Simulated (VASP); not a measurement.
Runs of VASP 6.6.1 on Ta4Br. The structure is that of space group Im-3m (No. 229), or close to it. The cells are those of the table. The cell was generated, and may not be a known phase.

| task | cell | k mesh | cutoff (eV) | gap on the mesh (eV) | pressure (GPa) | relaxed volume (Å³/atom) |
| --- | --- | --- | --- | --- | --- | --- |
| single point | a = 5.132 Å, angles 109.5°, 5 atoms | 4 × 4 × 4 | 520 | none | -0.2 | - |
| relaxation of cell and atoms | relaxed from a = 5.132 Å, angles 109.5°, 5 atoms | 10 × 10 × 10 | 600 | none | 0.0 | 20.79 |
| relaxation of cell and atoms | relaxed from a = 5.014 Å, angles 109.5°, 5 atoms | 4 × 4 × 4 | 600 | none | 0.0 | 20.79 |
| single point | a = 5.129 Å, angles 109.5°, 5 atoms | 10 × 10 × 10 | 520 | none | (a) | - |

Alike in all rows: level PBE; potentials or basis VASP PAW PBE potentials, release 64 (Ta_pv, Br); no spin polarisation; smearing gaussian 0.1 eV.

Fill in the values left out.

(a) 0.1.

Caveats: some runs use coarse meshes; spin-orbit coupling is left out, which moves the levels of the heavy elements.

A k mesh can miss the band edges, and the runs leave out spin-orbit coupling on Br, Ta.

A gap of «none» marks levels without a gap at the run's occupations.

Wall-clock times with 5 atoms in the input: PBE single point (2 runs), 14 to 58 s each; PBE cell relaxation (2 runs), 40 s to 2.6 min each. They ran on one MPI rank of Intel Xeon 6975P-C (Granite Rapids). Launch command: `mpirun -np 1 vasp_std > vasp.out`. The times give a sense of scale, and aren't a controlled comparison. The hosts were shared, so the times are rough.
